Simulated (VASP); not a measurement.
Wanted: the native input for a VASP 6.6.1 run.

```yaml
Task: single point
Functional: PBEsol
Potentials_or_basis: VASP PAW PBE potentials, release 64 (Ge_d)
Cutoff: 520 eV
k_mesh: 20 × 20 × 20
Occupations: gaussian, width 0.15 eV
Spin: no spin polarisation
Dipole_correction: no
Further_INCAR_settings: ALGO = Normal; EDIFF = 1e-06; NBANDS = 21
```

The structure of Ge lies in POSCAR:

```
Ge
1.0
   -2.4210210600      2.5713371100      1.4153927950
    2.4210210600     -2.5713371100      1.4153927950
    2.4210210600      2.5713371100     -1.4153927950
Ge
2
Direct
    0.1859430000      0.9359430000      0.2500000000
    0.8140570000      0.0640570000      0.7500000000
```

This cell differs from its parent crystal: strain -0.030 along x and y, -0.015 along z.

One way to write it, as run:

INCAR

```
SYSTEM = Ge
PREC = Accurate ; ENCUT = 520
EDIFF = 1E-6 ; ISMEAR = 0
SIGMA = 0.15 ; LREAL = .False.
LASPH = .True. ; NELM = 60
ALGO = Normal ; ISIF = 2
LWAVE = .False. ; LCHARG = .True.
GGA = PS ; LELF = .True.
LVHAR = .True. ; NBANDS = 21
```

KPOINTS

```
Automatic mesh
0
Gamma
  20 20 20
  0 0 0
```

Potentials or basis: VASP PAW PBE potentials, release 64 (Ge_d).

Run with:

```console
$ cat potpaw_PBE.64/Ge_d/POTCAR > POTCAR
$ mpirun -np 1 vasp_std > vasp.out
```

It gave:

```yaml
Pressure: 3.5 GPa
Largest_force: 0.047 eV/Å
Band_gap_on_the_k_mesh: zero (bands 14 and 15 overlap by 6.40 eV)
```

Caveat: the cell differs from its parent crystal (strain -0.030 along x and y, -0.015 along z); the cell stands under pressure; the PAW data sets were made with another functional, which shifts forces and pressure a little.

Run time: 6.8 min on 1 thread of AMD EPYC 7R13 Processor (Zen 3) (shared host), peak memory 0.67 GiB.
